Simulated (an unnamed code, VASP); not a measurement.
One calculation of WS2, two programs

```xyz
3
Lattice="1.5577 0.8993 6.0800 -1.5577 0.8993 6.0800 0.0000 -1.7986 6.0800" Properties=species:S:1:pos:R:3 pbc="T T T"
W     0.0000    0.0000    0.0120
S     0.0000    0.0000    4.5053
S     0.0000    0.0000    7.6799
```

Change from the starting cell: volume scaled by 0.96, ions relaxed.

Alike in both runs: functional PBE; k mesh 16 × 16 × 16; occupations fermi-dirac, width 0.02 eV; collinear spin.

The unnamed code relaxed the structure, and its values are those at the end. VASP's run is a single point on that final structure, the one shown.

```csv
,VASP,unnamed code
version,VASP 6.6.1,unnamed code
potentials or method,"VASP PAW PBE potentials, release 64 (W_sv, S)","plane-wave PAW, scalar-relativistic"
plane-wave cutoff (eV),520,420
valence electrons in the cell,26,26
```

|  | VASP | unnamed code | unnamed code less VASP |
| --- | --- | --- | --- |
| gap on the k mesh at the Fermi level (eV) | 0.96 | 0.94 | -0.018 |
| pressure (GPa) | 7.3 | 7.3 | +0.03 |
| rms of the force components (eV/Å) | 0.004 | 0.002 | -0.0014 |
| net moment per atom (μB) | 0.00 | 0.00 | 0.000 |

The unnamed code's warnings: seeded moment not kept, stress scf threshold loose.

Spin-orbit coupling is off throughout.

How long it took:

|  | unnamed code | VASP |
| --- | --- | --- |
| wall time | 250 s | not given |
| run on | 1 thread | 4 cores (one MPI rank each) |
| processor | Intel Xeon Platinum 8259CL (Skylake/Cascade Lake) | virtual AMD Turin |
| launch command | `dft run input.yaml --threads 1 --pin off --max-ram 3072MiB --backend cpu --events-out ev --progress --plain --runs-dir out` | `mpirun -np 4 vasp_std > vasp.out` |

Each run was timed once on a shared host, so it is rough. The unnamed code's time covers its whole relaxation, of 4 steps. The unnamed code was a development build.
